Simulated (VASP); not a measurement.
# C (P6_3/mmc) in VASP: a series of runs, part 2 of 2

VASP 6.6.1. The steps go on from the part before.

### 4 Single point, PBEsol (in-plane strain -0.01)

Contents of INCAR:

```
PREC = Accurate
ENCUT = 600
EDIFF = 1E-6
ISMEAR = 0
SIGMA = 0.01
LREAL = F
LASPH = T
NELM = 120
ALGO = Normal
ISIF = 2
LWAVE = F
LCHARG = F
GGA = PS
NBANDS = 16
GGA_COMPAT = F
```

Contents of KPOINTS:

```
regular mesh
0
Gamma
  10 10 4
```

Contents of POSCAR:

```
C
1.0
    2.4342471087      0.0000000000      0.0000000000
   -1.2171235544      2.1081198352      0.0000000000
    0.0000000000      0.0000000000      7.3293922991
C
4
Direct
    0.0000000000      0.0000000000      0.0025001779
    0.0000000000      0.0000000000      0.5025001779
    0.3333333333      0.6666666667      0.0024998221
    0.6666666667      0.3333333333      0.5024998221
```

Potentials or basis: VASP PAW PBE potentials, release 64 (C).

Command:

```
$ cat potpaw_PBE.64/C/POTCAR > POTCAR
$ mpirun -np 1 vasp_std > vasp.out
```

OUTCAR:

```text
PREC = Accurate
   ENCUT = 600
   EDIFF = 1E-6
   ISMEAR = 0
   LREAL = F
   LASPH = T
   NELM = 120
   ISIF = 2
   GGA = PS

 ion  position               nearest neighbor table
   1  0.000  0.000  0.003-   3 1.41   3 1.41   3 1.41
   2  0.000  0.000  0.503-   4 1.41   4 1.41   4 1.41
   3  0.333  0.667  0.002-   1 1.41   1 1.41   1 1.41
   4  0.667  0.333  0.502-   2 1.41   2 1.41   2 1.41

  LATTYP: Found a hexagonal cell.
 ALAT       =     2.4342471087
[... 655 lines left out ...]

  FORCE on cell =-STRESS in cart. coord.  units (eV):
  Direction    XX          YY          ZZ          XY          YZ          ZX
  --------------------------------------------------------------------------------------
  -------------------------------------------------------------------------------------
  Total        2.9585718      2.9585718     -0.0697080     -0.0000000     -0.0000000      0.0000000
  in kB      126.0273389    126.0273389     -2.9693749     -0.0000000     -0.0000000      0.0000000
  external PRESSURE =      83.0284343 kB  Pullay stress =       0.0000000 kB

 VOLUME and BASIS-vectors are now :
 -----------------------------------------------------------------------------
  energy-cutoff  :      600.00
  volume of cell :       37.61
      direct lattice vectors                 reciprocal lattice vectors
     2.434247109  0.000000000  0.000000000     0.410804637  0.237178168  0.000000000
    -1.217123554  2.108119835  0.000000000     0.000000000  0.474356336  0.000000000
     0.000000000  0.000000000  7.329392299     0.000000000  0.000000000  0.136436959

 POSITION                                       TOTAL-FORCE (eV/Angst)
 -----------------------------------------------------------------------------------
      0.00000      0.00000      0.01832         0.000000     -0.000000     -0.000000
      0.00000      0.00000      3.68302        -0.000000      0.000000     -0.000000
     -0.00000      1.40541      0.01832         0.000000     -0.000000      0.000000
      1.21712      0.70271      3.68302        -0.000000      0.000000      0.000000
 -----------------------------------------------------------------------------------
    total drift:                                0.000000      0.000000      0.003179

  FREE ENERGIE OF THE ION-ELECTRON SYSTEM (eV)
  ---------------------------------------------------
  free  energy   TOTEN  =       -38.5642648421 eV

  energy  without entropy=      -38.5642648421  energy(sigma->0) =      -38.56426484
```

stdout:

```text
POSCAR found type information on POSCAR C
 POSCAR found :  1 types and       4 ions
 scaLAPACK will be used
 -----------------------------------------------------------------------------
|                                                                             |
|                                                                             |
|     You enforced a specific xc type in the INCAR file but a different       |
|     I HOPE YOU KNOW WHAT YOU ARE DOING!                                     |
|                                                                             |
 -----------------------------------------------------------------------------

 LDA part: xc-table for (Slater+PW92), standard interpolation
 POSCAR, INCAR and KPOINTS ok, starting setup
 FFT: planning ... GRIDC
 FFT: planning ... GRID_SOFT
 FFT: planning ... GRID
 WAVECAR not read
 entering main loop
```

It took 16 s on 1 thread of Intel Xeon Platinum 8488C (Sapphire Rapids), shared host; peak memory 0.16 GiB.

Results:

| Item | Value |
| --- | --- |
| Free energy | -38.5643 eV |
| Pressure | 8.3 GPa |

Stress tensor (GPa, compression positive):
```
12.60  0.00  0.00
 0.00 12.60  0.00
 0.00  0.00 -0.30
```

Caveat: the cell differs from its parent crystal (in-plane strain -0.01); the stress differs along the axes, from -0 to 13 GPa; this functional lacks dispersion, which binds layers or chains, so the pressure and a relaxed spacing across them are unreliable; the PAW data sets were made with another functional, which shifts forces and pressure a little.

### 5 Single point, PBEsol (in-plane strain -0.005, then relaxed in part)

Contents of INCAR:

```
SYSTEM = C
PREC = Accurate
ENCUT = 600
EDIFF = 1E-6
ISMEAR = 0
SIGMA = 0.01
LREAL = .False.
LASPH = .True.
NELM = 120
ALGO = Normal
ISIF = 2
LWAVE = .False.
LCHARG = .True.
GGA = PS
LELF = .True.
LVHAR = .True.
NBANDS = 16
GGA_COMPAT = .False.
```

Contents of KPOINTS:

```
Automatic mesh
0
Gamma
  10 10 4
  0 0 0
```

Contents of POSCAR:

```
C
1.0
    2.4465412860      0.0000000000      0.0000000000
   -1.2232706430      2.1187669051      0.0000000000
    0.0000000000      0.0000000000      7.3075352644
C
4
Direct
    0.0000000000      0.0000000000      0.0025000000
    0.0000000000      0.0000000000      0.5025000000
    0.3333333333      0.6666666667      0.0025000000
    0.6666666667      0.3333333333      0.5025000000
```

Command:

```
$ cat potpaw_PBE.64/C/POTCAR > POTCAR
$ mpirun -np 1 vasp_std > vasp.out
```

It took 16 s on 1 thread of Intel Xeon Platinum 8488C (Sapphire Rapids), shared host; peak memory 0.16 GiB.

Results (log left out):

```
Free energy : -38.5880 eV
Pressure    : 4.2 GPa
```

Stress tensor (GPa, compression positive):
```
 6.40  0.00  0.00
 0.00  6.40  0.00
 0.00  0.00 -0.26
```

Caveat: the cell differs from its parent crystal (in-plane strain -0.005, then relaxed in part); the stress differs along the axes, from -0 to 6 GPa; this functional lacks dispersion, which binds layers or chains, so the pressure and a relaxed spacing across them are unreliable; the PAW data sets were made with another functional, which shifts forces and pressure a little.

### 6 Single point, PBEsol (in-plane strain -0.005)

Contents of INCAR:

```
ALGO = Normal
EDIFF = 1E-6
ENCUT = 600
GGA = PS
GGA_COMPAT = False
ISIF = 2
ISMEAR = 0
LASPH = True
LCHARG = True
LELF = True
LREAL = False
LVHAR = True
LWAVE = False
NBANDS = 16
NELM = 120
PREC = Accurate
SIGMA = 0.01
```

Contents of KPOINTS:

```
k-points
0
Gamma
  10 10 4
```

Contents of POSCAR:

```
C
1.0
    2.4465412860      0.0000000000      0.0000000000
   -1.2232706430      2.1187669051      0.0000000000
    0.0000000000      0.0000000000      7.3075352644
C
4
Direct
    0.0000000000      0.0000000000      0.0025001779
    0.0000000000      0.0000000000      0.5025001779
    0.3333333333      0.6666666667      0.0024998221
    0.6666666667      0.3333333333      0.5024998221
```

Potentials or basis: VASP PAW PBE potentials, release 64 (C).

Command:

```
$ cat potpaw_PBE.64/C/POTCAR > POTCAR
$ mpirun -np 1 vasp_std > vasp.out
```

OUTCAR:

```text
EDIFF = 1E-6
   ENCUT = 600
   GGA = PS
   ISIF = 2
   ISMEAR = 0
   LASPH = True
   LREAL = False
   NELM = 120
   PREC = Accurate

 ion  position               nearest neighbor table
   1  0.000  0.000  0.003-   3 1.41   3 1.41   3 1.41
   2  0.000  0.000  0.503-   4 1.41   4 1.41   4 1.41
   3  0.333  0.667  0.002-   1 1.41   1 1.41   1 1.41
   4  0.667  0.333  0.502-   2 1.41   2 1.41   2 1.41

  LATTYP: Found a hexagonal cell.
 ALAT       =     2.4465412860
 C/A-ratio  =     2.9868840989

  Lattice vectors:

 A1 = (   2.4465412860,   0.0000000000,   0.0000000000)
 A2 = (  -1.2232706430,   2.1187669051,   0.0000000000)
 A3 = (   0.0000000000,   0.0000000000,   7.3075352644)

Analysis of symmetry for initial positions (statically):
=====================================================================
 Subroutine PRICEL returns:
 Original cell was already a primitive cell.

 Routine SETGRP: Setting up the symmetry group for a
 hexagonal supercell.
[... 173 lines left out ...]

 E-fermi :   3.4444     XC(G=0):  -9.9846

 val. band max:        3.2897363388   @ k =   0.3000   0.3000   0.0000
 cond. band min:       4.8652253879   @ k =   0.3000   0.3000   0.0000
 fundamental gap:      1.5754890492
 Fermi energy:         3.4443582906

 k-point     1 :       0.0000    0.0000    0.0000
  band No.  band energies     occupation
      1     -15.7195      2.00000
      2     -15.5668      2.00000
      3      -4.3902      2.00000
      4      -3.1248      2.00000
      5       1.0318      2.00000
      6       1.0318      2.00000
[... 433 lines left out ...]
      3      -8.4468      2.00000
      4      -8.3907      2.00000
      5      -3.1379      2.00000
      6      -3.1153      2.00000
[... 8 lines left out ...]
     15      16.8455      0.00000
     16      17.9330      0.00000

 [... further k-points ...]

------------------------ aborting loop because EDIFF is reached ----------------------------------------

  FORCE on cell =-STRESS in cart. coord.  units (eV):
  Direction    XX          YY          ZZ          XY          YZ          ZX
  --------------------------------------------------------------------------------------
  -------------------------------------------------------------------------------------
  Total        1.5127092      1.5127092     -0.0612264     -0.0000000      0.0000000      0.0000000
  in kB       63.9822309     63.9822309     -2.5896585     -0.0000000      0.0000000      0.0000000
  external PRESSURE =      41.7916011 kB  Pullay stress =       0.0000000 kB

 VOLUME and BASIS-vectors are now :
 -----------------------------------------------------------------------------
  energy-cutoff  :      600.00
  volume of cell :       37.88
      direct lattice vectors                 reciprocal lattice vectors
     2.446541286  0.000000000  0.000000000     0.408740292  0.235986318  0.000000000
    -1.223270643  2.118766905  0.000000000     0.000000000  0.471972635  0.000000000
     0.000000000  0.000000000  7.307535264     0.000000000  0.000000000  0.136845046

 POSITION                                       TOTAL-FORCE (eV/Angst)
 -----------------------------------------------------------------------------------
      0.00000      0.00000      0.01827         0.000000      0.000000      0.000000
      0.00000      0.00000      3.67204        -0.000000     -0.000000     -0.000000
     -0.00000      1.41251      0.01827         0.000000     -0.000000      0.000000
      1.22327      0.70626      3.67204        -0.000000      0.000000     -0.000000
 -----------------------------------------------------------------------------------
    total drift:                                0.000000      0.000000      0.003134

  FREE ENERGIE OF THE ION-ELECTRON SYSTEM (eV)
  ---------------------------------------------------
  free  energy   TOTEN  =       -38.5880052861 eV

  energy  without entropy=      -38.5880052861  energy(sigma->0) =      -38.58800529
```

OSZICAR:

```text
N       E                     dE             d eps       ncg     rms          rms(c)
DAV:   1     0.389464613321E+02    0.38946E+02   -0.86040E+03  1344   0.104E+03
DAV:   2    -0.376396520655E+02   -0.76586E+02   -0.69393E+02  1944   0.194E+02
DAV:   3    -0.411189139379E+02   -0.34793E+01   -0.34444E+01  1784   0.384E+01
DAV:   4    -0.411488798731E+02   -0.29966E-01   -0.29958E-01  1720   0.432E+00
DAV:   5    -0.411493277526E+02   -0.44788E-03   -0.44767E-03  1744   0.507E-01    0.922E+00
DAV:   6    -0.392071892785E+02    0.19421E+01   -0.13321E+00  1552   0.716E+00    0.534E+00
DAV:   7    -0.385811578164E+02    0.62603E+00   -0.16309E+00  1600   0.803E+00    0.139E+00
DAV:   8    -0.385891792798E+02   -0.80215E-02   -0.73106E-02  1536   0.162E+00    0.276E-01
DAV:   9    -0.385877679722E+02    0.14113E-02   -0.20458E-03  1744   0.306E-01    0.109E-01
DAV:  10    -0.385880045023E+02   -0.23653E-03   -0.90479E-04  1480   0.179E-01    0.758E-02
DAV:  11    -0.385880031789E+02    0.13234E-05   -0.33550E-05  1696   0.381E-02    0.123E-02
DAV:  12    -0.385880050558E+02   -0.18769E-05   -0.15974E-06  1568   0.858E-03    0.468E-03
DAV:  13    -0.385880052861E+02   -0.23031E-06   -0.38817E-07  1304   0.478E-03
   1 F= -.38588005E+02 E0= -.38588005E+02  d E =-.124916-107
```

Run time: 18 s. Hardware: 1 thread of Intel Xeon Platinum 8488C (Sapphire Rapids), shared host; peak memory 0.16 GiB.

Results:

```
Free energy : -38.5880 eV
Pressure    : 4.2 GPa
```

Stress tensor (GPa, compression positive):
```
 6.40  0.00  0.00
 0.00  6.40  0.00
 0.00  0.00 -0.26
```

Caveat: the cell differs from its parent crystal (in-plane strain -0.005); the stress differs along the axes, from -0 to 6 GPa; this functional lacks dispersion, which binds layers or chains, so the pressure and a relaxed spacing across them are unreliable; the PAW data sets were made with another functional, which shifts forces and pressure a little.

### 7 The runs side by side

| cell | pressure (GPa) |
| --- | --- |
| a = 2.459, b = 2.459, c = 7.286 Å, angles 90.0, 90.0, 120.0°, 4 atoms | 0.2 |
| a = 2.434, b = 2.434, c = 7.329 Å, angles 90.0, 90.0, 120.0°, 4 atoms | 8.3 |
| a = 2.447, b = 2.447, c = 7.308 Å, angles 90.0, 90.0, 120.0°, 4 atoms | 4.2 |

Alike in all rows: task single point; level PBEsol; potentials or basis VASP PAW PBE potentials, release 64 (C); no spin polarisation; k mesh 10 × 10 × 4; cutoff (eV) 600; smearing gaussian 0.01 eV.

Caveats: this functional lacks dispersion, which binds layers or chains, so the pressure and a relaxed spacing across them are unreliable; the PAW data sets were made with another functional, which shifts forces and pressure a little; the stress differs along the axes, from -0 to 13 GPa (at least some runs); the stress differs along the axes, from -0 to 6 GPa (at least some runs).

Total energies depend on the potentials used, so only differences within one code and one set of settings carry meaning.
